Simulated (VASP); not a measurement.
Here is a VASP 6.6.1 calculation.

Contents of INCAR:

```
SYSTEM = WS2
  PREC = Accurate
  ENCUT = 400
  EDIFF = 1E-6
  ISMEAR = 0
  SIGMA = 0.05
  LREAL = .FALSE.
  LASPH = .TRUE.
  NELM = 120
  ALGO = Normal
  ISIF = 2
  LWAVE = .FALSE.
  LCHARG = .FALSE.
  LDIPOL = .TRUE.
  IDIPOL = 3
  DIPOL = 0.5 0.5 0.383
  GGA = PE
  IVDW = 12
  NBANDS = 35
  GGA_COMPAT = .FALSE.
  NELMDL = -8
```

The input KPOINTS:

```
Automatic mesh
0
G
  9 9 1
  0 0 0
```

The input POSCAR:

```
WS2
1.0
    3.1595986028      0.0000000000      0.0000000000
   -1.5797993014      2.7362926558      0.0000000000
    0.0000000000      0.0000000000     23.8037659620
W S
2 4
Direct
    0.0000000000      0.0000000000      0.2552512699
    1.3333333333      0.6666666667      0.5111722444
    0.3333333333      0.6666666667      0.3214568230
    0.3333333333      0.6666666667      0.1890457168
    1.0000000000      0.0000000000      0.5773777974
    1.0000000000      0.0000000000      0.4449666913
```

Potentials or basis: VASP PAW PBE potentials, release 64 (W_sv, S).

Command:

```sh
$ cat potpaw_PBE.64/W_sv/POTCAR potpaw_PBE.64/S/POTCAR > POTCAR
$ mpirun -np 1 vasp_std > vasp.out
```

Task: What does it give for the band gap on the k mesh?

Result: 1.47 eV (least direct gap 1.87 eV).

Task: Predict the dispersion energy per atom.

Result: -0.369 eV.

Task: Estimate the largest force.

Result: 0.036 eV/Å.

Forces in eV/Å, atoms in the order of the input:
```
W    0.000  0.000  0.030
W    0.000  0.000 -0.030
S    0.000  0.000 -0.036
S    0.000  0.000  0.008
S    0.000  0.000 -0.008
S    0.000  0.000  0.036
```

Caveat: the cell differs from its parent crystal (layers slid over each other); spin-orbit coupling is left out, which moves the levels of the heavy elements.

The PBE+D3(BJ) single point behind this (6 atoms in its input) took 88 s of wall time on one MPI rank of Intel Xeon 8481C. The host was shared, so the time is rough.
